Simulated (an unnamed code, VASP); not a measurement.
**One calculation of Zr4Ag, two programs**

```
Zr Ag
1.0
    -2.90891    2.90891    2.90891
     2.90891   -2.90891    2.90891
     2.90891    2.90891   -2.90891
Zr Ag
4 1
Cartesian
  1.4545 1.4545 1.4545
  1.4545 1.4545 -1.4545
  1.4545 -1.4545 1.4545
  -1.4545 1.4545 1.4545
  0.0000 0.0000 0.0000
```

Alike in both runs: task relaxation of cell and atoms; functional PBE; k mesh 4 × 4 × 4; occupations gaussian, width 0.2 eV; no spin polarisation.

```csv
,VASP,unnamed code
version,VASP 6.6.1,unnamed code
potentials or method,"VASP PAW PBE potentials, release 64 (Zr_sv, Ag), cutoff 600 eV","scalar-relativistic, plane waves, PAW"
valence electrons in the cell,59,67
```

|  | VASP | unnamed code | unnamed code less VASP |
| --- | --- | --- | --- |
| gap on the k mesh at the Fermi level, each at its own relaxed structure (eV) | none | none | - |
| relaxed volume (Å³/atom) | 26.22 | 25.90 | -0.314 |
| relaxed cell length with the largest relative difference (Å) | 5.543 | 5.521 | -0.0222 |

A gap of «none» marks a metal or a gap that the smearing closes. VASP's potentials hold 59 valence electrons a cell and the unnamed code's 67, so a difference there can come from the potentials and not from the codes.

The k mesh is coarse, so the values compare programs but aren't converged. Noted on VASP's run: the volume moved by over 15 %.

Cost of the runs:

- unnamed code: 6.2 s of wall time on 1 thread of an Intel Xeon 6975P-C (Granite Rapids), started by `dft run input.yaml --threads 1 --pin off --max-ram 2560MiB --backend cpu --events-out ev --progress --plain --runs-dir out`.

Each run was timed once on a host shared with other jobs, which can slow it. The unnamed code's time covers its whole relaxation, of 5 steps. The unnamed code was a development build. These times show the scale of the cost.
